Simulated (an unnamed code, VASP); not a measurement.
**One calculation of LuHfO2, two programs**

```
Lu Hf O
1.0
     1.60315    0.92558    5.73091
    -1.60315    0.92558    5.73091
     0.00000   -1.85116    5.73091
Lu Hf O
1 1 2
Cartesian
  0.0000 0.0000 8.5964
  0.0000 0.0000 0.0000
  0.0000 0.0000 4.2013
  0.0000 0.0000 12.9915
```

Change from the starting cell: species swapped into the NaTiS2 type (R-3m, No. 166).

Alike in both runs: functional PBE; k mesh 6 × 6 × 6; occupations gaussian, width 0.1 eV; no spin polarisation.

The unnamed code relaxed the structure, and its values are those at the end. VASP's run is a single point on that final structure, the one shown.

```csv
,VASP,unnamed code
version,VASP 6.6.1,unnamed code
potentials or method,"VASP PAW PBE potentials, release 64 (Lu, Hf_pv, O)","scalar-relativistic, plane waves, PAW"
plane-wave cutoff (eV),520,420
valence electrons in the cell,47,63
```

|  | VASP | unnamed code | unnamed code less VASP |
| --- | --- | --- | --- |
| gap on the k mesh at the Fermi level (eV) | none | none | - |
| pressure (GPa) | -0.5 | -0.1 | +0.40 |
| rms of the force components (eV/Å) | 0.077 | 0.000 | -0.0763 |

A gap of «none» marks a metal or a gap that the smearing closes. VASP's potentials hold 47 valence electrons a cell and the unnamed code's 63, so a difference there can come from the potentials and not from the codes.

The k mesh is coarse, so the values compare programs but aren't converged. Neither program's run includes spin-orbit coupling.

Run times:

- unnamed code: 62 s of wall time on 1 thread of an Intel Xeon at 2.6 GHz (Ice Lake), started by `dft run input.yaml --threads 1 --pin off --max-ram 2560MiB --backend cpu --events-out ev --progress --plain --runs-dir out`.

Each run was timed once on a host shared with other jobs, which can slow it. The unnamed code's time covers its whole relaxation, of 14 steps. The unnamed code was a development build.
